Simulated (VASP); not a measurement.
NaH: single point with r2SCAN

NaH:

```xyz
2
Lattice="0.0000 2.3958 2.3958 2.3958 0.0000 2.3958 2.3958 2.3958 0.0000" Properties=species:S:1:pos:R:3 pbc="T T T"
Na    0.0000    0.0000    0.0000
H     2.3958    2.3958    2.3958
```

```yaml
Program: VASP 6.6.1
Task: single point
Functional: r2SCAN
Potentials_or_basis: VASP PAW PBE potentials, release 64 (Na_pv, H)
Cutoff: 550 eV
k_mesh: 8 × 8 × 8
Occupations: gaussian, width 0.02 eV
Spin: no spin polarisation
```

```
Pressure               : -0.2 GPa
Band gap on the k mesh : 4.42 eV (least direct gap 5.26 eV)
```

Levels at points of the mesh, in eV from the valence-band top:
| k point | band 1 | band 2 | band 3 | band 4 | band 5 | band 6 | band 7 | band 8 |
| --- | --- | --- | --- | --- | --- | --- | --- | --- |
| (0.00, 0.00, 0.00) | -22.85 | -22.85 | -22.85 | -3.62 | 11.68 | 16.55 | 16.55 | 16.55 |
| (0.50, 0.00, 0.00) | -22.95 | -22.86 | -22.86 | -0.84 | 4.42 | 11.87 | 14.07 | 14.07 |
| (0.50, 0.50, 0.00) | -22.94 | -22.89 | -22.89 | -0.17 | 5.25 | 10.81 | 11.55 | 11.55 |

Wall time 31 s on 1 thread of AMD EPYC 7R13 Processor (Zen 3) (shared host), peak memory 0.13 GiB.

Caveat: the PAW data sets were made with another functional, which shifts forces and pressure a little. A k mesh can miss the band edges.
